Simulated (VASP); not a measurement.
# Ni (Im-3m) in VASP: a series of runs

Runs on Ni. Level: PBEsol. Tasks: single point.

Everything below comes from runs of VASP 6.6.1. Logs are shortened: lines on timing, memory, paths and dates and some standing lists are left out, and cuts for length are marked.

### 1 The cell of the first run

It takes space group Im-3m (No. 229, cubic). The conventional cell has a = 2.767 Å, b = 2.767 Å, c = 2.767 Å, α = 90.00°, β = 90.00°, γ = 90.00°. Within 3.2 Å of Ni (site symmetry m-3m) lie 14 Ni at 2.40 to 2.77 Å.

This isn't the form of Ni at room conditions, which is fcc.

### 2 Single point, PBEsol

INCAR

```
  ALGO = Normal
  EDIFF = 1E-6
  ENCUT = 520
  GGA = PS
  ISIF = 2
  ISMEAR = 1
  LASPH = True
  LCHARG = False
  LREAL = False
  LWAVE = False
  NBANDS = 11
  NELM = 60
  PREC = Accurate
  SIGMA = 0.05
```

KPOINTS

```
k-points
0
Gamma
  26 26 26
```

POSCAR

```
Ni
1.0
   -1.3837154700      1.3837154700      1.3837154700
    1.3837154700     -1.3837154700      1.3837154700
    1.3837154700      1.3837154700     -1.3837154700
Ni
1
Direct
    0.0000000000      0.0000000000      0.0000000000
```

Potentials or basis: VASP PAW PBE potentials, release 64 (Ni).

On the command line:

```bash
cat potpaw_PBE.64/Ni/POTCAR > POTCAR
mpirun -np 1 vasp_std > vasp.out
```

OUTCAR:

```text
EDIFF = 1E-6
   ENCUT = 520
   GGA = PS
   ISIF = 2
   ISMEAR = 1
   LASPH = True
   LREAL = False
   NELM = 60
   PREC = Accurate

 ion  position               nearest neighbor table
   1  0.000  0.000  0.000-

  LATTYP: Found a body centered cubic cell.
 ALAT       =     2.7674309400

  Lattice vectors:

 A1 = (  -1.3837154700,   1.3837154700,   1.3837154700)
 A2 = (   1.3837154700,  -1.3837154700,   1.3837154700)
 A3 = (   1.3837154700,   1.3837154700,  -1.3837154700)

Analysis of symmetry for initial positions (statically):
=====================================================================
 Subroutine PRICEL returns:
 Original cell was already a primitive cell.

 Routine SETGRP: Setting up the symmetry group for a
 body centered cubic supercell.

 Subroutine GETGRP returns: Found 48 space group operations
 (whereof 48 operations were pure point group operations)
 out of a pool of 48 trial point group operations.

The static configuration has the point symmetry O_h .

Analysis of symmetry for dynamics (positions and initial velocities):
=====================================================================
 Subroutine PRICEL returns:
 Original cell was already a primitive cell.

 Routine SETGRP: Setting up the symmetry group for a
 body centered cubic supercell.

 Subroutine GETGRP returns: Found 48 space group operations
 (whereof 48 operations were pure point group operations)
 out of a pool of 48 trial point group operations.

The dynamic configuration has the point symmetry O_h .

 Subroutine INISYM returns: Found 48 space group operations
 (whereof 48 operations are pure point group operations),
 and found     1 'primitive' translations

----------------------------------------------------------------------------------------

                                     Primitive cell

  volume of cell :      10.5974

  direct lattice vectors                    reciprocal lattice vectors
    -1.383715470  1.383715470  1.383715470     0.000000000  0.361345964  0.361345964
     1.383715470 -1.383715470  1.383715470     0.361345964  0.000000000  0.361345964
     1.383715470  1.383715470 -1.383715470     0.361345964  0.361345964  0.000000000

  length of vectors
     2.396665497  2.396665497  2.396665497     0.511020363  0.511020363  0.511020363

  position of ions in fractional coordinates (direct lattice)
     0.000000000  0.000000000  0.000000000

  ion indices of the primitive-cell ions
   primitive index   ion index
                 1           1

----------------------------------------------------------------------------------------

 KPOINTS: k-points

Automatic generation of k-mesh.
 Grid dimensions read from file:
 generate k-points for:   26   26   26

 Generating k-lattice:

  Cartesian coordinates                     Fractional coordinates (reciprocal lattice)
     0.000000000  0.013897922  0.013897922     0.038461538  0.000000000  0.000000000
     0.013897922  0.000000000  0.013897922     0.000000000  0.038461538  0.000000000
     0.013897922  0.013897922  0.000000000     0.000000000  0.000000000  0.038461538

  Length of vectors
     0.019654629  0.019654629  0.019654629

  Shift w.r.t. Gamma in fractional coordinates (k-lattice)
     0.000000000  0.000000000  0.000000000

 Subroutine IBZKPT returns following result:
 ===========================================

 Found    511 irreducible k-points:

 Following reciprocal coordinates:
            Coordinates               Weight
  0.000000  0.000000  0.000000      1.000000
  0.038462  0.000000  0.000000     12.000000
  0.076923  0.000000  0.000000     12.000000
  0.115385  0.000000  0.000000     12.000000
  0.153846  0.000000  0.000000     12.000000
  0.192308  0.000000  0.000000     12.000000
[... 16 lines left out ...]
  0.346154  0.038462  0.000000     48.000000
  0.384615  0.038462  0.000000     48.000000
 [... further k-points ...]
   k-points           NKPTS =    511   k-points in BZ     NKDIM =    511   number of bands    NBANDS=     11
   number of dos      NEDOS =    301   number of ions     NIONS =      1
   total plane-waves  NPLWV =   5832
   dimension x,y,z NGX =    18 NGY =   18 NGZ =   18
   dimension x,y,z NGXF=    36 NGYF=   36 NGZF=   36
   ions per type =               1
   NGX,Y,Z   is equivalent  to a cutoff of  12.49, 12.49, 12.49 a.u.
   NGXF,Y,Z  is equivalent  to a cutoff of  24.97, 24.97, 24.97 a.u.
 SYSTEM =  unknown system
   PREC   = accura    normal or accurate (medium, high low for compatibility)
   ISTART =      0    job   : 0-new  1-cont  2-samecut
   ICHARG =      2    charge: 1-file 2-atom 10-const
   ISPIN  =      1    spin polarized calculation?
   LNONCOLLINEAR =      F non collinear calculations
   LSORBIT =      F    spin-orbit coupling
   LASPH  =      T    aspherical Exc in radial PAW
   ENCUT  =  520.0 eV  38.22 Ry    6.18 a.u.   4.46  4.46  4.46*2*pi/ulx,y,z
   NELM   =     60;   NELMIN=  2; NELMDL= -5     # of ELM steps
   EDIFF  = 0.1E-05   stopping-criterion for ELM
   LREAL  =      F    real-space projection
   EDIFFG = 0.1E-04   stopping-criterion for IOM
   NSW    =      0    number of steps for IOM
   IBRION =     -1    ionic relax: 0-MD 1-quasi-New 2-CG
   NFREE  =      0    steps in history (QN), initial steepest desc. (CG)
   ISIF   =      2    stress and relaxation
   ISYM   =      2    0-nonsym 1-usesym 2-fastsym
   POTIM  = 0.5000    time-step for ionic-motion
   TEBEG  =    0.0;   TEEND  =   0.0 temperature during run
   PSTRESS=    0.0 pullay stress
   NELECT =      10.0000    total number of electrons
   NUPDOWN=      -1.0000    fix difference up-down
   EMIN   =  10.00;   EMAX   =-10.00  energy-range for DOS
   EFERMI =   0.00;   METHOD = LEGACY
   ISMEAR =     1;   SIGMA  =   0.05  broadening in eV -4-tet -1-fermi 0-gaus
   EFERMI_NEDOS =   21; number of points for ismear=-14 and -15
   IALGO  =     38    algorithm
   IMIX   =      4    mixing-type and parameters
     AMIX     =   0.40;   BMIX     =  1.00
     AMIX_MAG =   1.60;   BMIX_MAG =  1.00
  volume/ion in A,a.u.               =      10.60        71.51
  Fermi-wavevector in a.u.,A,eV,Ry     =   1.605738  3.034405 35.081190  2.578395
  Thomas-Fermi vector in A             =   2.702037
   LORBIT       =      0    0 simple, 1 ext, 2 COOP (PROOUT), +10 PAW based schemes
   GGA     = PS    functional components
   LHFCALC =     F    Hartree Fock is set to
   AEXX    =    0.0000 exact exchange contribution
   IVDW    =     0    specifies the selected vdW correction
   LEPSILON=     F    determine dielectric tensor
   LRPA    =     F    only Hartree local field effects (RPA)
 non-spin polarized calculation
 Methfessel and Paxton  Order N= 1 SIGMA  =   0.05
  energy-cutoff  :      520.00
  volume of cell :       10.60
 maximum number of plane-waves:       321
 NGX is ok and might be reduce to    18
   NGX =  9   NGY =  9   NGZ =  9

 number of electron      10.0000004 magnetization

 Free energy of the ion-electron system (eV)
  ---------------------------------------------------
  ext. energy  EPLUGINS =         0.00000000
  ---------------------------------------------------
  free energy    TOTEN  =        -6.02264664 eV

  energy without entropy =       -6.02286835  energy(sigma->0) =       -6.02272054

 E-fermi :   9.3567     XC(G=0): -13.5878

 val. band max:        9.3558021329   @ k =  -0.2308   0.2308   0.1923
 cond. band min:       9.3599420510   @ k =  -0.4231  -0.4615   0.0385
 fundamental gap:      0.0041399182
 Fermi energy:         9.3566625363

 k-point     1 :       0.0000    0.0000    0.0000
  band No.  band energies     occupation
      1       0.3197      2.00000
      2       7.3896      2.00000
      3       7.3896      2.00000
      4       7.3896      2.00000
      5       8.7981      2.00000
      6       8.7981      2.00000
      7      36.1063      0.00000
      8      36.1063      0.00000
      9      36.1063      0.00000
     10      41.1893      0.00000
     11      41.1893      0.00000

 k-point     2 :       0.0385    0.0000    0.0000
  band No.  band energies     occupation
      1       0.3824      2.00000
      2       7.3745      2.00000
      3       7.3885      2.00000
      4       7.4192      2.00000
      5       8.7823      2.00000
      6       8.7993      2.00000
      7      35.5773      0.00000
      8      35.9999      0.00000
      9      36.0256      0.00000
     10      40.5445      0.00000
     11      40.9878      0.00000

 k-point     3 :       0.0769    0.0000    0.0000
  band No.  band energies     occupation
      1       0.5692      2.00000
      2       7.3299      2.00000
      3       7.3834      2.00000
      4       7.5067      2.00000
      5       8.7391      2.00000
      6       8.8029      2.00000
      7      34.2350      0.00000
      8      35.6294      0.00000
      9      35.8097      0.00000
     10      39.7446      0.00000
     11      39.8954      0.00000

 k-point     4 :       0.1154    0.0000    0.0000
  band No.  band energies     occupation
      1       0.8761      2.00000
      2       7.2591      2.00000
      3       7.3694      2.00000
      4       7.6489      2.00000
      5       8.6805      2.00000
      6       8.8093      2.00000
      7      32.4599      0.00000
      8      34.9524      0.00000
      9      35.5140      0.00000
     10      38.3021      0.00000
     11      39.1694      0.00000
[... 239 lines left out ...]
 k-point    22 :       0.3077    0.0385    0.0000
  band No.  band energies     occupation
      1       3.9927      2.00000
      2       6.6598      2.00000
      3       7.4048      2.00000
      4       8.6333      2.00000
      5       8.9198      2.00000
      6       9.1086      2.00000
      7      21.6484      0.00000
      8      29.7975      0.00000
      9      31.4838      0.00000
     10      34.4956      0.00000
     11      37.8054      0.00000

 k-point    23 :       0.3462    0.0385    0.0000
  band No.  band energies     occupation
      1       4.4314      2.00000
      2       6.5660      2.00000
      3       7.7496      2.00000
      4       8.6848      2.00000
      5       8.9528      2.00000
      6       9.3908      0.09229
      7      19.9152      0.00000
      8      29.2492      0.00000
      9      30.7580      0.00000
     10      34.3099      0.00000
     11      37.7309      0.00000

 k-point    24 :       0.3846    0.0385    0.0000
  band No.  band energies     occupation
      1       4.6932      2.00000
      2       6.4914      2.00000
      3       8.2347      2.00000
      4       8.7371      2.00000
      5       9.0120      2.00000
      6       9.6591     -0.00000
      7      18.3691      0.00000
      8      28.8255      0.00000
      9      30.1894      0.00000
     10      34.1737      0.00000
     11      37.7007      0.00000

 [... further k-points ...]

------------------------ aborting loop because EDIFF is reached ----------------------------------------

  FORCE on cell =-STRESS in cart. coord.  units (eV):
  Direction    XX          YY          ZZ          XY          YZ          ZX
  --------------------------------------------------------------------------------------
  -------------------------------------------------------------------------------------
  Total       -0.3010402     -0.3010402     -0.3010402      0.0000000      0.0000000     -0.0000000
  in kB      -45.5129245    -45.5129245    -45.5129245      0.0000000      0.0000000     -0.0000000
  external PRESSURE =     -45.5129245 kB  Pullay stress =       0.0000000 kB

 VOLUME and BASIS-vectors are now :
 -----------------------------------------------------------------------------
  energy-cutoff  :      520.00
  volume of cell :       10.60
      direct lattice vectors                 reciprocal lattice vectors
    -1.383715470  1.383715470  1.383715470     0.000000000  0.361345964  0.361345964
     1.383715470 -1.383715470  1.383715470     0.361345964  0.000000000  0.361345964
     1.383715470  1.383715470 -1.383715470     0.361345964  0.361345964  0.000000000

 POSITION                                       TOTAL-FORCE (eV/Angst)
 -----------------------------------------------------------------------------------
      0.00000      0.00000      0.00000        -0.000000     -0.000000     -0.000000
 -----------------------------------------------------------------------------------
    total drift:                                0.000000      0.000000      0.000000

  FREE ENERGIE OF THE ION-ELECTRON SYSTEM (eV)
  ---------------------------------------------------
  free  energy   TOTEN  =        -6.0226466425 eV

  energy  without entropy=       -6.0228683457  energy(sigma->0) =       -6.02272054
```

Run time: 100 s. Hardware: 1 thread of Intel Xeon 8259CL, shared host; peak memory 0.17 GiB.

Results:

- Free energy: -6.0226 eV
- Pressure: -4.6 GPa
- Band gap on the k mesh: zero (bands 5 and 6 overlap by 1.05 eV)

Levels at points of the mesh, in eV from the Fermi level:
| k point | band 2 | band 3 | band 4 | band 5 | band 6 | band 7 | band 8 | band 9 |
| --- | --- | --- | --- | --- | --- | --- | --- | --- |
| (0.00, 0.00, 0.00) | -1.97 | -1.97 | -1.97 | -0.56 | -0.56 | 26.75 | 26.75 | 26.75 |
| (0.50, 0.00, 0.00) | -2.95 | -0.61 | -0.39 | 0.27 | 0.42 | 6.91 | 19.37 | 20.49 |
| (0.50, 0.50, 0.50) | -4.09 | 0.18 | 0.18 | 0.18 | 9.99 | 9.99 | 9.99 | 16.06 |

Caveat: the cell stands under tension; the PAW data sets were made with another functional, which shifts forces and pressure a little; the run has no spin polarisation.

### 3 Single point, PBEsol, collinear spin, ferromagnetic start

INCAR

```
  PREC = Accurate
  ENCUT = 520
  EDIFF = 1E-6
  ISMEAR = 1
  SIGMA = 0.05
  LREAL = F
  LASPH = T
  NELM = 150
  ALGO = Normal
  ISIF = 2
  LWAVE = F
  LCHARG = T
  ISPIN = 2
  MAGMOM = 1
  LORBIT = 11
  LMAXMIX = 4
  GGA = PS
  LELF = T
  LVHAR = T
  NBANDS = 15
```

KPOINTS

```
regular mesh
0
Gamma
  26 26 26
```

POSCAR is that of step 2.

Potentials or basis: VASP PAW PBE potentials, release 64 (Ni).

On the command line:

```bash
cat potpaw_PBE.64/Ni/POTCAR > POTCAR
mpirun -np 1 vasp_std > vasp.out
```

Wall time 5.7 min (1 thread of Intel Xeon 8259CL, shared host); peak memory 0.24 GiB.

It converged, with:

| Item | Value |
| --- | --- |
| Free energy | -6.0332 eV |
| Pressure | -2.7 GPa |
| Net moment | 0.56 μB per cell |
| Site moments | Ni +0.56 μB |
| Valence electrons inside the program's atomic spheres | Ni 9.37 |

Levels at points of the mesh, in eV from the Fermi level:
Spin up:
```
           k point  band 2  band 3  band 4  band 5  band 6  band 7  band 8  band 9
(0.00, 0.00, 0.00)   -2.35   -2.35   -2.35   -0.87   -0.87   26.72   26.72   26.72
(0.50, 0.00, 0.00)   -3.31   -0.96   -0.71   -0.01    0.21    6.67   19.33   20.37
(0.50, 0.50, 0.50)   -4.32   -0.24   -0.24   -0.24    9.90    9.90    9.90   15.92
```
Spin down:
```
           k point  band 3  band 4  band 5  band 6  band 7  band 8
(0.00, 0.00, 0.00)   -1.69   -1.69   -0.37   -0.37   26.65   26.65
(0.50, 0.00, 0.00)   -0.39   -0.20    0.20    0.74    7.03   19.29
(0.50, 0.50, 0.50)    0.50    0.50    0.50    9.95    9.95    9.95
```

Caveat: the PAW data sets were made with another functional, which shifts forces and pressure a little.
